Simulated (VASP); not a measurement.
# Cd (Pm-3n) in VASP: single point with PBEsol

Aim: the single point of Cd with PBEsol.

All numbers are computed with VASP 6.6.1; they aren't measurements. Logs are shortened: lines on timing, memory, paths and dates and some standing lists are left out, and cuts for length are marked.

### Step 1. The cell of the first run

It takes space group Pm-3n (No. 223, cubic). Conventional cell: a = 5.595 Å, b = 5.595 Å, c = 5.595 Å, α = 90.00°, β = 90.00°, γ = 90.00°. Cd (site symmetry m-3) has 12 Cd at 3.13 Å within 4.1 Å. Cd (site symmetry -4m2) has 14 Cd at 2.80 to 3.43 Å within 3.7 Å.

### Step 2. Single point, PBEsol

INCAR reads:

```
SYSTEM = Cd
PREC = Accurate
ENCUT = 500
EDIFF = 1E-6
ISMEAR = 0
SIGMA = 0.1
LREAL = .FALSE.
LASPH = .TRUE.
NELM = 120
ALGO = Normal
ISIF = 2
LWAVE = .FALSE.
LCHARG = .TRUE.
GGA = PS
LELF = .TRUE.
LVHAR = .TRUE.
NBANDS = 58
GGA_COMPAT = .FALSE.
```

KPOINTS reads:

```
Automatic mesh
0
G
  4 4 4
  0 0 0
```

POSCAR reads:

```
Cd
1.0
    5.5953303626      0.0000000000      0.0000000000
    0.0000000000      5.5953303626      0.0000000000
    0.0000000000      0.0000000000      5.5953303626
Cd
8
Direct
    0.5000000000      0.5000000000      0.5000000000
    0.0000000000      0.0000000000      0.0000000000
    0.2500000000      0.0000000000      0.5000000000
    0.5000000000      0.2500000000      0.0000000000
    0.5000000000      0.7500000000      0.0000000000
    0.7500000000      0.0000000000      0.5000000000
    0.0000000000      0.5000000000      0.7500000000
    0.0000000000      0.5000000000      0.2500000000
```

Potentials or basis: VASP PAW PBE potentials, release 64 (Cd).

The run is started by

```bash
cat potpaw_PBE.64/Cd/POTCAR > POTCAR
mpirun -np 1 vasp_std > vasp.out
```

OUTCAR:

```text
SYSTEM = Cd
   PREC = Accurate
   ENCUT = 500
   EDIFF = 1E-6
   ISMEAR = 0
   LREAL = .FALSE.
   LASPH = .TRUE.
   NELM = 120
   ISIF = 2
   GGA = PS

 ion  position               nearest neighbor table
   1  0.500  0.500  0.500-   3 3.13   4 3.13   5 3.13   6 3.13   7 3.13   8 3.13   4 3.13   5 3.13
                             3 3.13   6 3.13   7 3.13   8 3.13
   2  0.000  0.000  0.000-   3 3.13   4 3.13   5 3.13   6 3.13   7 3.13   8 3.13   3 3.13   6 3.13
                             7 3.13   8 3.13   4 3.13   5 3.13
   3  0.250  0.000  0.500-   6 2.80   6 2.80   1 3.13   2 3.13   1 3.13   2 3.13   8 3.43   5 3.43
                             4 3.43   5 3.43   4 3.43   7 3.43   8 3.43   7 3.43
   4  0.500  0.250  0.000-   5 2.80   5 2.80   1 3.13   1 3.13   2 3.13   2 3.13   8 3.43   3 3.43
                             3 3.43   6 3.43   6 3.43   7 3.43   7 3.43   8 3.43
   5  0.500  0.750  0.000-   4 2.80   4 2.80   1 3.13   1 3.13   2 3.13   2 3.13   8 3.43   3 3.43
                             3 3.43   6 3.43   6 3.43   7 3.43   7 3.43   8 3.43
   6  0.750  0.000  0.500-   3 2.80   3 2.80   1 3.13   2 3.13   1 3.13   2 3.13   8 3.43   4 3.43
                             4 3.43   5 3.43   5 3.43   7 3.43   8 3.43   7 3.43
   7  0.000  0.500  0.750-   8 2.80   8 2.80   1 3.13   2 3.13   2 3.13   1 3.13   3 3.43   4 3.43
                             5 3.43   3 3.43   6 3.43   6 3.43   4 3.43   5 3.43
   8  0.000  0.500  0.250-   7 2.80   7 2.80   1 3.13   2 3.13   2 3.13   1 3.13   3 3.43   4 3.43
                             5 3.43   3 3.43   6 3.43   6 3.43   4 3.43   5 3.43

  LATTYP: Found a simple cubic cell.
 ALAT       =     5.5953303626

  Lattice vectors:

 A1 = (   5.5953303626,   0.0000000000,   0.0000000000)
 A2 = (   0.0000000000,   5.5953303626,   0.0000000000)
 A3 = (   0.0000000000,   0.0000000000,   5.5953303626)

Analysis of symmetry for initial positions (statically):
=====================================================================
 Subroutine PRICEL returns:
 Original cell was already a primitive cell.

 Routine SETGRP: Setting up the symmetry group for a
 simple cubic supercell.

 Subroutine GETGRP returns: Found 48 space group operations
 (whereof 24 operations were pure point group operations)
 out of a pool of 48 trial point group operations.

The static configuration has the point symmetry T_h .
 The point group associated with its full space group is O_h .

Analysis of symmetry for dynamics (positions and initial velocities):
=====================================================================
 Subroutine PRICEL returns:
 Original cell was already a primitive cell.

 Routine SETGRP: Setting up the symmetry group for a
 simple cubic supercell.

[... 111 lines left out ...]
   TEBEG  =    0.0;   TEEND  =   0.0 temperature during run
   PSTRESS=    0.0 pullay stress
   NELECT =      96.0000    total number of electrons
   NUPDOWN=      -1.0000    fix difference up-down
   EMIN   =  10.00;   EMAX   =-10.00  energy-range for DOS
   EFERMI =   0.00;   METHOD = LEGACY
   ISMEAR =     0;   SIGMA  =   0.10  broadening in eV -4-tet -1-fermi 0-gaus
   EFERMI_NEDOS =   21; number of points for ismear=-14 and -15
   IALGO  =     38    algorithm
   IMIX   =      4    mixing-type and parameters
     AMIX     =   0.40;   BMIX     =  1.00
     AMIX_MAG =   1.60;   BMIX_MAG =  1.00
  volume/ion in A,a.u.               =      21.90       147.77
  Fermi-wavevector in a.u.,A,eV,Ry     =   1.339696  2.531658 24.419528  1.794785
  Thomas-Fermi vector in A             =   2.468067
   LORBIT       =      0    0 simple, 1 ext, 2 COOP (PROOUT), +10 PAW based schemes
   GGA     = PS    functional components
   LHFCALC =     F    Hartree Fock is set to
   AEXX    =    0.0000 exact exchange contribution
   IVDW    =     0    specifies the selected vdW correction
   LEPSILON=     F    determine dielectric tensor
   LRPA    =     F    only Hartree local field effects (RPA)
 non-spin polarized calculation
 Gauss-broadening in eV      SIGMA  =   0.10
  energy-cutoff  :      500.00
  volume of cell :      175.18
 maximum number of plane-waves:      4492
 NGX is ok and might be reduce to    42

 number of electron      96.0000002 magnetization

 Free energy of the ion-electron system (eV)
  ---------------------------------------------------
  ext. energy  EPLUGINS =         0.00000000
  ---------------------------------------------------
  free energy    TOTEN  =        -9.34695220 eV

  energy without entropy =       -9.33235116  energy(sigma->0) =       -9.33965168

 E-fermi :   2.9525     XC(G=0): -11.1356

 val. band max:        2.9493539121   @ k =   0.2500   0.2500   0.2500
 cond. band min:       3.0686075925   @ k =   0.2500   0.2500   0.0000
 fundamental gap:      0.1192536804
 Fermi energy:         2.9524865650

 k-point     1 :       0.0000    0.0000    0.0000
  band No.  band energies     occupation
      1      -7.2412      2.00000
      2      -7.2412      2.00000
      3      -7.1616      2.00000
      4      -6.8403      2.00000
      5      -6.8403      2.00000
      6      -6.8403      2.00000
[... 599 lines left out ...]
     57       9.2170      0.00000
     58       9.2170      0.00000

------------------------ aborting loop because EDIFF is reached ----------------------------------------

  FORCE on cell =-STRESS in cart. coord.  units (eV):
  Direction    XX          YY          ZZ          XY          YZ          ZX
  --------------------------------------------------------------------------------------
  -------------------------------------------------------------------------------------
  Total       -1.0990558     -1.0990558     -1.0990558      0.0000000     -0.0000000     -0.0000000
  in kB      -10.0520147    -10.0520147    -10.0520147      0.0000000     -0.0000000     -0.0000000
  external PRESSURE =     -10.0520147 kB  Pullay stress =       0.0000000 kB

 VOLUME and BASIS-vectors are now :
 -----------------------------------------------------------------------------
  energy-cutoff  :      500.00
  volume of cell :      175.18
      direct lattice vectors                 reciprocal lattice vectors
     5.595330363  0.000000000  0.000000000     0.178720457  0.000000000  0.000000000
     0.000000000  5.595330363  0.000000000     0.000000000  0.178720457  0.000000000
     0.000000000  0.000000000  5.595330363     0.000000000  0.000000000  0.178720457

 POSITION                                       TOTAL-FORCE (eV/Angst)
 -----------------------------------------------------------------------------------
      2.79767      2.79767      2.79767        -0.000000     -0.000000      0.000000
      0.00000      0.00000      0.00000        -0.000000     -0.000000      0.000000
      1.39883      0.00000      2.79767         0.000000      0.000000      0.000000
      2.79767      1.39883      0.00000        -0.000000     -0.000000     -0.000000
      2.79767      4.19650      0.00000         0.000000      0.000000      0.000000
      4.19650      0.00000      2.79767        -0.000000     -0.000000     -0.000000
      0.00000      2.79767      4.19650        -0.000000      0.000000      0.000000
      0.00000      2.79767      1.39883         0.000000     -0.000000      0.000000
 -----------------------------------------------------------------------------------
    total drift:                                0.000000     -0.000000     -0.000000

  FREE ENERGIE OF THE ION-ELECTRON SYSTEM (eV)
  ---------------------------------------------------
  free  energy   TOTEN  =        -9.3469521968 eV

  energy  without entropy=       -9.3323511585  energy(sigma->0) =       -9.33965168
```

stdout:

```text
POSCAR found type information on POSCAR Cd
 POSCAR found :  1 types and       8 ions
 scaLAPACK will be used
 -----------------------------------------------------------------------------
|                                                                             |
|                                                                             |
|     You enforced a specific xc type in the INCAR file but a different       |
|     I HOPE YOU KNOW WHAT YOU ARE DOING!                                     |
|                                                                             |
 -----------------------------------------------------------------------------

 LDA part: xc-table for (Slater+PW92), standard interpolation
 POSCAR, INCAR and KPOINTS ok, starting setup
 FFT: planning ... GRIDC
 FFT: planning ... GRID_SOFT
 FFT: planning ... GRID
 WAVECAR not read
 entering main loop
```

Wall time 2.8 min (1 thread of Intel Xeon 8259CL, shared host); peak memory 0.29 GiB.

What came out:

- Free energy: -9.3470 eV
- Pressure: -1.0 GPa
- Band gap on the k mesh: zero (bands 48 and 49 overlap by 2.47 eV)

Levels at points of the mesh, in eV from the Fermi level:
| k point | band 45 | band 46 | band 47 | band 48 | band 49 | band 50 | band 51 | band 52 |
| --- | --- | --- | --- | --- | --- | --- | --- | --- |
| (0.00, 0.00, 0.00) | -3.19 | -3.18 | -3.18 | 1.19 | 1.19 | 1.82 | 2.00 | 2.00 |
| (0.50, 0.00, 0.00) | -1.92 | -1.92 | -1.83 | -1.83 | -1.28 | -1.28 | 2.71 | 2.71 |
| (0.50, 0.50, 0.00) | -1.49 | -1.26 | -0.61 | -0.61 | -0.35 | -0.35 | 0.35 | 0.52 |
| (0.50, 0.50, 0.50) | -4.75 | -4.75 | -4.63 | -4.63 | 5.46 | 5.46 | 5.46 | 5.46 |

Caveat: the PAW data sets were made with another functional, which shifts forces and pressure a little.

The gap in the log of VASP goes by the Fermi energy; the results here count the filled bands.